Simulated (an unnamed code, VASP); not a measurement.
## Two plane-wave programs on TiO2

```xyz
6
Lattice="4.7695 0.0000 0.0000 0.0000 4.7695 0.0000 0.0000 0.0000 2.8092" Properties=species:S:1:pos:R:3 pbc="T T T"
Ti    0.0000    0.0000    0.0000
Ti    2.3847    2.3847    1.4046
O     1.4552    1.4552    0.0000
O     0.9296    3.8399    1.4046
O     3.3143    3.3143    0.0000
O     3.8399    0.9296    1.4046
```

Alike in both runs: task single point; functional PBE; k mesh 8 × 8 × 10; occupations gaussian, width 0.05 eV; no spin polarisation.

|  | VASP | unnamed code |
| --- | --- | --- |
| version | VASP 6.6.1 | unnamed code |
| potentials or method | VASP PAW PBE potentials, release 64 (Ti_sv, O) | scalar-relativistic, plane waves, PAW |
| plane-wave cutoff (eV) | 520 | 520 |
| valence electrons in the cell | 48 | 48 |

|  | VASP | unnamed code | unnamed code less VASP |
| --- | --- | --- | --- |
| gap on the k mesh at the Fermi level (eV) | 1.96 | 1.98 | +0.022 |
| least direct gap on the mesh (eV) | 2.00 | 2.02 | +0.023 |
| pressure (GPa) | 5.0 | 4.3 | -0.66 |
| traceless stress, the component that is largest in VASP (GPa) | 16.04 | 15.74 | -0.302 |
| rms of the force components (eV/Å) | 0.031 | 0.007 | -0.0247 |

Atom by atom the forces differ by 0.025 eV/Å (rms over components). With one functional, cell and mesh, what is left measures potentials, basis and numerics.

Cost of the runs:

|  | VASP | unnamed code |
| --- | --- | --- |
| wall time | not given | 12 s |
| run on | 1 core | 2 threads |
| processor | AMD EPYC 7R13 (Zen 3) | Arm Neoverse N1 |
| launch command | `mpirun -np 1 vasp_std > vasp.out` | `dft run input.yaml --threads 2 --pin off --max-ram 4096MiB --backend cpu --events-out ev --progress --plain --runs-dir out` |

Each run was timed once on a host shared with other jobs, which can slow it. A run may also have computed things that aren't shown. The unnamed code was a development build.
